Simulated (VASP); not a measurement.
Set up this calculation in VASP 6.6.1, as the native input.

```
Task                   : relaxation of cell and atoms
Functional             : PBE
Potentials or basis    : VASP PAW PBE potentials, release 64 (Mg, Se)
Cutoff                 : 600 eV
k mesh                 : 12 × 12 × 10
Occupations            : gaussian, width 0.1 eV
Spin                   : no spin polarisation
Dipole correction      : no
Further INCAR settings : ALGO = Normal; EDIFF = 1e-06; IBRION = 2; EDIFFG = -0.01; NSW = 100; ISIF = 3
```

The structure of MgSe3 lies in POSCAR:

```
MgSe3
1.0
    4.9873233670      0.0000000000      0.0000000000
   -2.4936616835      4.3191487327      0.0000000000
    0.0000000000      0.0000000000      5.0299938956
Mg Se
1 3
Direct
    0.0000000000      0.0000000000      0.5000000000
    0.3333333333      0.6666666667      0.5000000000
    0.6666666667      0.3333333333      0.5000000000
    0.0000000000      0.0000000000      0.0000000000
```

The cell was generated, and may not be a known phase.

The input as run:

INCAR

```
SYSTEM = MgSe3
ALGO = Normal
EDIFF = 1E-6
EDIFFG = -0.01
ENCUT = 600
GGA = PE
IBRION = 2
ISIF = 3
ISMEAR = 0
LASPH = .True.
LCHARG = .False.
LREAL = .False.
LWAVE = .False.
NELM = 80
NSW = 100
PREC = Accurate
SIGMA = 0.1
```

KPOINTS

```
k-points
0
Gamma
  12 12 10
  0 0 0
```

Potentials or basis: VASP PAW PBE potentials, release 64 (Mg, Se).

Launch:

```console
$ cat potpaw_PBE.64/Mg/POTCAR potpaw_PBE.64/Se/POTCAR > POTCAR
$ mpirun -np 1 vasp_std > vasp.out
```

It gave:

```yaml
Relaxed_volume: 26.83 Å³/atom
Relaxed_cell: a = 4.968 Å, b = 4.968 Å, c = 5.020 Å, α = 90.00°, β = 90.00°, γ = 120.00°
Space_group_after_relaxing_to_0.1_Å: P6/mmm (No. 191)
Energy_gained_by_relaxing: 0.4 meV/atom
Ionic_steps: 2
Pressure_after_relaxing: 0.0 GPa
Band_gap_on_the_k_mesh: zero (bands 10 and 11 overlap by 1.12 eV)
```

It took 2.3 min on 1 thread of Intel(R) Xeon(R) 6975P-C (Granite Rapids), with other jobs on the host, peak memory 0.4 GiB.
